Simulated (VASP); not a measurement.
A run of VASP 6.6.1 is set up as follows.

The input INCAR:

```
SYSTEM = Ni2H
  PREC = Accurate
  ENCUT = 520
  EDIFF = 1E-6
  ISMEAR = -1
  SIGMA = 0.05
  LREAL = .False.
  LASPH = .True.
  NELM = 150
  ALGO = Normal
  ISIF = 2
  LWAVE = .False.
  LCHARG = .False.
  ISPIN = 2
  MAGMOM = 1.5 1.5 0
  LORBIT = 11
  LMAXMIX = 4
  NBANDS = 22
```

Contents of KPOINTS:

```
regular mesh
0
Gamma
  10 10 5
  0 0 0
```

Contents of POSCAR:

```
Ni2H
1.0
    2.6430000000      0.0000000000      0.0000000000
   -1.3215000000      2.2889051422      0.0000000000
    0.0000000000      0.0000000000      4.3080000000
Ni H
2 1
Direct
    0.3296806008      0.6689539530      0.2657789519
    0.6621423761      0.3347900788      0.7544383852
   -0.0039695869      0.0015066682      0.0085535730
```

Potentials or basis: VASP PAW LDA potentials, release 64 (Ni, H).

Launch:

```sh
$ cat potpaw_LDA.64/Ni/POTCAR potpaw_LDA.64/H/POTCAR > POTCAR
$ mpirun -np 1 vasp_std > vasp.out
```

(1) Predict the site moments.

(2) Estimate the largest force.

## Answers

(1) Ni +0.22, +0.21; H -0.00 μB.

(2) 0.007 eV/Å.

Cost: the LDA single point behind this (3 atoms in its input) took 3.4 min of wall time on one MPI rank of Intel Xeon Platinum 8259CL (Skylake/Cascade Lake). The host was shared with other jobs.
